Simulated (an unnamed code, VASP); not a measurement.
## Te in VASP and in the unnamed code

```xyz
4
Lattice="3.1515 0.0000 0.0000 0.0000 4.7743 0.0000 0.0000 0.0000 9.0451" Properties=species:S:1:pos:R:3 pbc="T T T"
Te    1.5758    0.0598    4.6056
Te    1.5758    4.7145    0.0831
Te    1.5758    2.1710    2.3591
Te    1.5758    2.6033    6.8817
```

Alike in both runs: task single point; functional PBE; k mesh 9 × 6 × 3; occupations fermi-dirac, width 0.05 eV; no spin polarisation.

|  | VASP | unnamed code |
| --- | --- | --- |
| version | VASP 6.6.1 | unnamed code |
| potentials or method | VASP PAW PBE potentials, release 64 (Te) | unnamed-code PAW |
| plane-wave cutoff (eV) | 520 | 420 |
| valence electrons in the cell | 24 | 64 |

|  | VASP | unnamed code | unnamed code less VASP |
| --- | --- | --- | --- |
| gap on the k mesh at the Fermi level (eV) | none | none | - |
| pressure (GPa) | -0.9 | -0.9 | +0.04 |
| traceless stress, the component that is largest in VASP (GPa) | -0.44 | -0.44 | -0.006 |
| rms of the force components (eV/Å) | 0.008 | 0.008 | -0.0003 |

Atom by atom the forces differ by 0.001 eV/Å (rms over components). A gap of «none» marks a metal or a gap that the smearing closes. The functional is the same, so the differences come from potentials, cutoffs and numerics. VASP's potentials hold 24 valence electrons a cell and the unnamed code's 64, so a difference there can come from the potentials and not from the codes.

Neither program's run includes spin-orbit coupling.

How long it took:

- unnamed code: 11 s of wall time on 2 threads of an Arm Neoverse V1, started by `dft run input.yaml --threads 2 --pin off --max-ram 5120MiB --backend cpu --events-out ev --progress --plain --runs-dir out`.

Each time is that of a single run on a host shared with other jobs, which can slow it. A run may also have computed things that aren't shown. The unnamed code was a development build. These times show the scale of the cost.
